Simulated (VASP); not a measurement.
A run of VASP 6.6.1:

Contents of INCAR:

```
PREC = Accurate
ENCUT = 520
EDIFF = 1E-6
ISMEAR = 0
SIGMA = 0.1
LREAL = F
LASPH = T
NELM = 80
ALGO = Normal
ISIF = 2
LWAVE = F
LCHARG = F
GGA = PE
NBANDS = 26
```

File KPOINTS:

```
Automatic mesh
0
Gamma
  12 12 6
```

Contents of POSCAR:

```
Mg2Ge2N
1.0
    4.4008207893      0.0000000000      0.0000000000
   -2.2004103946      3.8112226010      0.0000000000
    0.0000000000      0.0000000000      7.5067517977
Mg Ge N
2 2 1
Direct
    0.0000000000      0.0000000000      0.7458289403
    0.0000000000      0.0000000000      0.2541710597
    0.3333333333      0.6666666667      0.5000000000
    0.6666666667      0.3333333333      0.5000000000
    0.0000000000      0.0000000000      0.0000000000
```

Potentials or basis: VASP PAW PBE potentials, release 64 (Mg, Ge_d, N).

The run is started by

```bash
$ cat potpaw_PBE.64/Mg/POTCAR potpaw_PBE.64/Ge_d/POTCAR potpaw_PBE.64/N/POTCAR > POTCAR
$ mpirun -np 1 vasp_std > vasp.out
```

Hardware: 1 thread of Intel(R) Xeon(R) 6975P-C (Granite Rapids), with other jobs on the host.

Problem. Estimate the wall time of this run.

Solution. It took 2 min on 1 thread of Intel(R) Xeon(R) 6975P-C (Granite Rapids), with other jobs on the host, peak memory 0.42 GiB. Counts: scf iterations 18, k points 76.
